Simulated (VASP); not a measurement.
Li2ScS2, 5 atoms in the cell. The structure is trigonal, space group R-3m (No. 166). Conventional cell: a = 3.680 Å, b = 3.680 Å, c = 20.898 Å, α = 90.00°, β = 90.00°, γ = 120.00°. Li (site symmetry 3m) has 4 S at 2.39 to 2.59 Å and 3 Li at 2.60 Å and 1 Sc at 2.74 Å within 3.2 Å. Within 3.5 Å of Sc (site symmetry -3m) lie 6 S at 2.68 Å and 2 Li at 2.74 Å. S (site symmetry 3m) has 4 Li at 2.39 to 2.59 Å and 3 Sc at 2.68 Å within 3.2 Å. The cell was generated, and may not be a known phase.

* Program: VASP 6.6.1
* Task: single point
* Functional: PBE
* Potentials or basis: VASP PAW PBE potentials, release 64 (Li_sv, Sc_sv, S)
* Cutoff: 520 eV
* k mesh: 12 × 12 × 12
* Occupations: gaussian, width 0.1 eV
* Spin: no spin polarisation
* Dipole correction: no
* Further INCAR settings: ALGO = Normal; EDIFF = 1e-06; NBANDS = 22

Potentials or basis: VASP PAW PBE potentials, release 64 (Li_sv, Sc_sv, S).

Launch:

```sh
$ cat potpaw_PBE.64/Li_sv/POTCAR potpaw_PBE.64/Sc_sv/POTCAR potpaw_PBE.64/S/POTCAR > POTCAR
$ mpirun -np 1 vasp_std > vasp.out
```

Hardware: 1 thread of Intel(R) Xeon(R) Platinum 8488C (Sapphire Rapids) (shared host).

Task: How long does it take, and how much memory?

Result: Run time: 14 min on 1 thread of Intel(R) Xeon(R) Platinum 8488C (Sapphire Rapids) (shared host), peak memory 0.62 GiB. Counts: scf iterations 15, k points 189.
